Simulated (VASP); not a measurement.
# NiO in VASP: further runs, part 2 of 2

VASP 6.6.1.

## Step 4: Single point, PBE, collinear spin, ferromagnetic start (zz strain of +1 %)

INCAR

```
  PREC = Accurate
  ENCUT = 520
  EDIFF = 1E-6
  ISMEAR = -1
  SIGMA = 0.03
  LREAL = F
  LASPH = T
  NELM = 150
  ALGO = Normal
  ISIF = 2
  LWAVE = F
  LCHARG = F
  ISPIN = 2
  MAGMOM = 1.5 0
  LORBIT = 11
  LMAXMIX = 4
  GGA = PE
  NBANDS = 19
```

KPOINTS

```
Automatic mesh
0
Gamma
  17 17 17
```

POSCAR

```
NiO
1.0
    0.0000000000      2.0913100000      2.1122231000
    2.0913100000      0.0000000000      2.1122231000
    2.0913100000      2.0913100000      0.0000000000
Ni O
1 1
Direct
    0.0000000000      0.0000000000      0.0000000000
    0.5000000000      0.5000000000      0.5000000000
```

Potentials or basis: VASP PAW PBE potentials, release 64 (Ni, O).

On the command line:

```sh
$ cat potpaw_PBE.64/Ni/POTCAR potpaw_PBE.64/O/POTCAR > POTCAR
$ mpirun -np 1 vasp_std > vasp.out
```

OUTCAR:

```text
PREC = Accurate
   ENCUT = 520
   EDIFF = 1E-6
   ISMEAR = -1
   LREAL = F
   LASPH = T
   NELM = 150
   ISIF = 2
   ISPIN = 2
   LORBIT = 11
   GGA = PE

 ion  position               nearest neighbor table
   1  0.000  0.000  0.000-   2 2.09   2 2.09   2 2.09   2 2.09   2 2.11   2 2.11
   2  0.500  0.500  0.500-   1 2.09   1 2.09   1 2.09   1 2.09   1 2.11   1 2.11

  LATTYP: Found a body centered tetragonal cell.
 ALAT       =     2.9575589651
 C/A-ratio  =     1.4283556980

  Lattice vectors:

 A1 = (  -2.0913100000,   0.0000000000,   2.1122231000)
 A2 = (   2.0913100000,   0.0000000000,   2.1122231000)
 A3 = (   0.0000000000,   2.0913100000,  -2.1122231000)

Analysis of symmetry for initial positions (statically):
=====================================================================
 Subroutine PRICEL returns:
 Original cell was already a primitive cell.

 Routine SETGRP: Setting up the symmetry group for a
 body centered tetragonal supercell.

 Subroutine GETGRP returns: Found 16 space group operations
 (whereof 16 operations were pure point group operations)
 out of a pool of 16 trial point group operations.

The static configuration has the point symmetry D_4h.

Analysis of symmetry for dynamics (positions and initial velocities):
=====================================================================
 Subroutine PRICEL returns:
 Original cell was already a primitive cell.

 Routine SETGRP: Setting up the symmetry group for a
 body centered tetragonal supercell.

 Subroutine GETGRP returns: Found 16 space group operations
 (whereof 16 operations were pure point group operations)
 out of a pool of 16 trial point group operations.

The dynamic configuration has the point symmetry D_4h.

Analysis of structural, dynamic, and magnetic symmetry:
=====================================================================
 Subroutine PRICEL returns:
 Original cell was already a primitive cell.

 Routine SETGRP: Setting up the symmetry group for a
 body centered tetragonal supercell.

 Subroutine GETGRP returns: Found 16 space group operations
[... 140 lines left out ...]

 number of electron      16.0000010 magnetization       1.7358482

 Free energy of the ion-electron system (eV)
  ---------------------------------------------------
  ext. energy  EPLUGINS =         0.00000000
  ---------------------------------------------------
  free energy    TOTEN  =       -11.47871545 eV

  energy without entropy =      -11.47525486  energy(sigma->0) =      -11.47698516

 E-fermi :   7.7014     XC(G=0): -12.5959

 val. band max:        7.7014025935   @ k =  -0.4118   0.1765   0.0000
 cond. band min:       7.7017654828   @ k =   0.2941   0.0588   0.1765
 fundamental gap:      0.0003628892
 Fermi energy:         7.7014381731

 spin component 1

 k-point     1 :       0.0000    0.0000    0.0000
  band No.  band energies     occupation
      1     -12.5464      1.00000
      2       4.5845      1.00000
      3       4.5939      1.00000
      4       4.7404      1.00000
      5       4.7404      1.00000
      6       4.7720      1.00000
[... 517 lines left out ...]
     18      35.0961      0.00000
     19      36.9481      0.00000

 [... further k-points ...]

 spin component 2

 k-point     1 :       0.0000    0.0000    0.0000
  band No.  band energies     occupation
      1     -12.1149      1.00000
      2       5.2327      1.00000
      3       5.2327      1.00000
      4       5.2812      1.00000
      5       5.8519      1.00000
      6       5.8970      1.00000
[... 517 lines left out ...]
     18      35.6547      0.00000
     19      37.5384      0.00000

 [... further k-points ...]
[... 5 lines left out ...]
  --------------------------------------------------------------------------------------
  -------------------------------------------------------------------------------------
  Total        0.2530457      0.2530457      0.1548436      0.0000000      0.0000000      0.0000000
  in kB       21.9433517     21.9433517     13.4275597      0.0000000      0.0000000      0.0000000
  external PRESSURE =      19.1047544 kB  Pullay stress =       0.0000000 kB

 VOLUME and BASIS-vectors are now :
 -----------------------------------------------------------------------------
  energy-cutoff  :      520.00
  volume of cell :       18.48
      direct lattice vectors                 reciprocal lattice vectors
     0.000000000  2.091310000  2.112223100    -0.239084593  0.239084593  0.236717419
     2.091310000  0.000000000  2.112223100     0.239084593 -0.239084593  0.236717419
     2.091310000  2.091310000  0.000000000     0.239084593  0.239084593 -0.236717419

 POSITION                                       TOTAL-FORCE (eV/Angst)
 -----------------------------------------------------------------------------------
      0.00000      0.00000      0.00000         0.000000     -0.000000      0.000000
      2.09131      2.09131      2.11222        -0.000000      0.000000      0.000000
 -----------------------------------------------------------------------------------
    total drift:                                0.000000     -0.000000     -0.000000

  FREE ENERGIE OF THE ION-ELECTRON SYSTEM (eV)
  ---------------------------------------------------
  free  energy   TOTEN  =       -11.4787154468 eV

  energy  without entropy=      -11.4752548638  energy(sigma->0) =      -11.47698516

 total charge

# of ion       s       p       d       tot
------------------------------------------
    1        0.327   0.394   8.239   8.961
    2        1.557   3.415   0.000   4.972
--------------------------------------------------
tot          1.884   3.809   8.239  13.933

 magnetization (x)

# of ion       s       p       d       tot
------------------------------------------
    1        0.011   0.015   1.404   1.430
    2        0.027   0.236   0.000   0.263
--------------------------------------------------
tot          0.039   0.250   1.404   1.693
```

OSZICAR:

```text
N       E                     dE             d eps       ncg     rms          rms(c)
DAV:   1     0.849173240859E+02    0.84917E+02   -0.70538E+03 32844   0.104E+03
DAV:   2    -0.845258389783E+01   -0.93370E+02   -0.81312E+02 31876   0.236E+02
DAV:   3    -0.137116029978E+02   -0.52590E+01   -0.50106E+01 35403   0.565E+01
DAV:   4    -0.137603413545E+02   -0.48738E-01   -0.48678E-01 34373   0.527E+00
DAV:   5    -0.137610951526E+02   -0.75380E-03   -0.75374E-03 35055   0.658E-01    0.152E+01
DAV:   6    -0.127282172371E+02    0.10329E+01   -0.12938E+01 40068   0.609E+01    0.190E+01
DAV:   7    -0.115077710514E+02    0.12204E+01   -0.44121E+00 39303   0.482E+01    0.620E+00
DAV:   8    -0.114781668267E+02    0.29604E-01   -0.22336E-01 39595   0.746E+00    0.384E+00
DAV:   9    -0.114786883428E+02   -0.52152E-03   -0.35977E-02 46346   0.327E+00    0.105E+00
DAV:  10    -0.114786746422E+02    0.13701E-04   -0.56562E-03 33174   0.664E-01    0.288E-01
DAV:  11    -0.114787093946E+02   -0.34752E-04   -0.25531E-04 38897   0.331E-01    0.122E-01
DAV:  12    -0.114787142391E+02   -0.48445E-05   -0.28655E-04 43041   0.410E-01    0.472E-02
DAV:  13    -0.114787173354E+02   -0.30962E-05   -0.49581E-05 35808   0.800E-02    0.318E-02
DAV:  14    -0.114787145559E+02    0.27795E-05   -0.11926E-05 40711   0.585E-02    0.729E-03
DAV:  15    -0.114787154468E+02   -0.89093E-06   -0.19581E-06 31198   0.132E-02
   1 F= -.11478715E+02 E0= -.11476985E+02  d E =-.346058E-02  mag=     1.7364
```

It took 1.7 min on 1 thread of Intel Xeon 6975P-C (Granite Rapids), shared host; peak memory 0.33 GiB.

Results:

```yaml
Free_energy: -11.4787 eV
Pressure: 1.9 GPa
Net_moment: 1.74 μB per cell
Site_moments: Ni +1.43; O +0.26 μB
Valence_electrons_inside_the_program's_atomic_spheres: Ni 8.96; O 4.97
```

Caveat: the cell differs from its parent crystal (zz strain of +1 %); a cell with one magnetic atom can't hold antiferromagnetic order, which such compounds often take; semilocal functionals often make such compounds metallic where correlation or magnetic order opens a gap, which also shifts bond lengths.

## Step 5: Overview

```tsv
cell	gap on the mesh (eV)	pressure (GPa)	moment (μB)
a = 2.996 Å, angles 60.0°, 2 atoms	none	-2.8	1.81
a = 3.016 Å, angles 60.0°, 2 atoms	none	-5.7	1.85
a = 2.972, b = 2.972, c = 2.958 Å, angles 60.2, 60.2, 59.7°, 2 atoms	none	1.9	1.74
```

Alike in all rows: task single point; level PBE; potentials or basis VASP PAW PBE potentials, release 64 (Ni, O); spin collinear, ferromagnetic start; k mesh 17 × 17 × 17; cutoff (eV) 520; smearing fermi-dirac 0.03 eV.

Caveats: a cell with one magnetic atom can't hold antiferromagnetic order, which such compounds often take; semilocal functionals often make such compounds metallic where correlation or magnetic order opens a gap, which also shifts bond lengths; the cell stands under tension (at least some runs).

Absolute energies hang on the potentials; compare differences alone.
